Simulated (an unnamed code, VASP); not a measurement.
# PbSe: VASP and the unnamed code over several settings

```
Pb Se
1.0
     0.00000    3.06065    3.06065
     3.06065    0.00000    3.06065
     3.06065    3.06065    0.00000
Pb Se
1 1
Cartesian
  0.0000 0.0000 0.0000
  3.0606 3.0606 3.0606
```

Single points on this cell with VASP 6.6.1 and the unnamed code. Each row is one pair of runs. Alike in all rows: k mesh: 4 × 4 × 4; smearing: fermi-dirac, width 0.05 eV; VASP's potentials, cutoff: VASP PAW PBE potentials, release 64 (Pb_d, Se), 520 eV; the unnamed code's potentials, cutoff: unnamed-code PAW, 420 eV.

| level | spin | pressure (GPa), VASP | pressure (GPa), the unnamed code |
| --- | --- | --- | --- |
| B3LYP5 | off | 4.6 | 4.6 |
| B3LYP | off | 4.5 | 4.5 |
| HSE06 | non-collinear, zero start, SOC | 1.0 | 0.7 |

Pressure (GPa): the two programs differ by at most 0.32.

VASP's potentials hold 20 valence electrons a cell and the unnamed code's 30, so a difference there can come from the potentials and not from the codes.

The k mesh is coarse, so the values compare programs but aren't converged.

The hosts were shared, and the unnamed code was a development build.
